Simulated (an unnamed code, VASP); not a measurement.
KRb2: VASP beside the unnamed code

```
K Rb
1.0
     0.00000    5.31200    5.31200
     5.31200    0.00000    5.31200
     5.31200    5.31200    0.00000
K Rb
1 2
Direct
  0.00000 0.00000 0.00000
  0.75000 0.75000 0.75000
  0.25000 0.25000 0.25000
```

Change from the starting cell: species swapped into the SrCl2 type (Fm-3m, No. 225).

Alike in both runs: task relaxation of cell and atoms; functional PBE; k mesh 8 × 8 × 8; occupations gaussian, width 0.1 eV; no spin polarisation.

```csv
,VASP,unnamed code
version,VASP 6.6.1,unnamed code
potentials or method,"VASP PAW PBE potentials, release 64 (K_sv, Rb_sv)","scalar-relativistic, plane waves, PAW"
plane-wave cutoff (eV),600,420
valence electrons in the cell,27,27
```

VASP gave:

| Item | Value |
| --- | --- |
| gap on the k mesh at the Fermi level, each at its own relaxed structure (eV) | none |
| relaxed volume (Å³/atom) | 101.03 |
| relaxed length of the cell vector where the two differ most in proportion (Å) | 7.540 |

Task: Estimate the unnamed code's values.

Result: gap on the k mesh at the Fermi level, each at its own relaxed structure (eV): none; relaxed volume (Å³/atom): 99.93; relaxed length of the cell vector where the two differ most in proportion (Å): 7.512.

A gap of «none» marks a metal or a gap that the smearing closes.

Run times:

- unnamed code: 25 s of wall time on 1 thread of an Intel Xeon Platinum 8175M (Skylake/Cascade Lake), started by `dft run input.yaml --threads 1 --pin off --max-ram 2560MiB --backend cpu --events-out ev --progress --plain --runs-dir out`.

Each run was timed once on a shared host, so it is rough. The unnamed code's time covers its whole relaxation, of 2 steps. The unnamed code was a development build. These times show the scale of the cost.
